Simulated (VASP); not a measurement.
Nb: electric field gradients with PBE

Nb:

```
Nb
1.0
    -1.63255    1.63255    1.63255
     1.63255   -1.63255    1.63255
     1.63255    1.63255   -1.63255
Nb
1
Direct
  0.00000 0.00000 0.00000
```

This cell differs from its parent crystal: volume scaled by 0.96.

```yaml
Program: VASP 6.6.1
Task: electric field gradients
Functional: PBE
Potentials_or_basis: VASP PAW PBE potentials, release 64 (Nb_sv)
Cutoff: 520 eV
k_mesh: 16 × 16 × 16
Occupations: fermi-dirac, width 0.08 eV
Spin: no spin polarisation
Dipole_correction: no
Further_INCAR_settings: ALGO = Normal; EDIFF = 1e-08; NBANDS = 12
```

```json
{
 "Pressure": "7.2 GPa"
}
```

Levels at points of the mesh, in eV from the Fermi level:
| k point | band 2 | band 3 | band 4 | band 5 | band 6 | band 7 | band 8 | band 9 | band 10 | band 11 |
| --- | --- | --- | --- | --- | --- | --- | --- | --- | --- | --- |
| (0.00, 0.00, 0.00) | -29.55 | -29.55 | -29.55 | -6.02 | 0.35 | 0.35 | 0.35 | 3.37 | 3.37 | 14.30 |
| (0.50, 0.00, 0.00) | -31.06 | -30.03 | -29.57 | -3.88 | -1.77 | 2.45 | 3.43 | 4.14 | 6.65 | 11.72 |
| (0.50, 0.50, 0.50) | -30.58 | -30.58 | -30.58 | -3.93 | -3.93 | 5.84 | 5.84 | 5.84 | 9.36 | 9.36 |

It took 12 s on 1 thread of Intel(R) Xeon(R) 6975P-C (Granite Rapids) (shared host), peak memory 0.16 GiB.

Caveat: without QUAD_EFG the Cq values of the log hold for a quadrupole moment of 1 mb, not for the nuclei.
